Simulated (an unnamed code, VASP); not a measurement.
# HgTe in VASP and in the unnamed code

```xyz
2
Lattice="-3.1673 2.9002 1.7619 3.0595 -2.9002 1.5512 3.1673 2.9002 -1.7619" Properties=species:S:1:pos:R:3 pbc="T T T"
Hg    2.8368    0.0000    0.6828
Te    0.2497    0.0000    0.0401
```

Alike in both runs: task single point; functional r2SCAN; k mesh 14 × 14 × 14; occupations gaussian, width 0.1 eV; no spin polarisation.

|  | VASP | unnamed code |
| --- | --- | --- |
| version | VASP 6.6.1 | unnamed code |
| potentials or method | VASP PAW PBE potentials, release 64 (Hg, Te), cutoff 520 eV | scalar-relativistic, plane waves, PAW |
| valence electrons in the cell | 18 | 36 |

```tsv
	VASP	unnamed code	unnamed code less VASP
gap on the k mesh at the Fermi level (eV)	none	none	-
pressure (GPa)	1.6	1.4	-0.12
traceless stress, the component that is largest in VASP (GPa)	5.53	5.43	-0.101
rms of the force components (eV/Å)	0.785	0.769	-0.0155
```

VASP's potentials were made for PBE, not for r2SCAN. Atom by atom the forces differ by 0.016 eV/Å (rms over components). A gap of «none» marks a metal or a gap that the smearing closes. With one functional, cell and mesh, what is left measures potentials, basis and numerics. VASP's potentials hold 18 valence electrons a cell and the unnamed code's 36, so a difference there can come from the potentials and not from the codes.

Spin-orbit coupling is off throughout.

How long it took:

- unnamed code: 5.7 min of wall time on 1 thread (processor not recorded), started by `dft run input.yaml --threads 1 --pin off --max-ram 2560MiB --backend cpu --events-out ev --progress --plain --runs-dir out`.

Each run was timed once on a host shared with other jobs, which can slow it. A time includes anything else that the run computed. The unnamed code was a development build. These times show the scale of the cost.
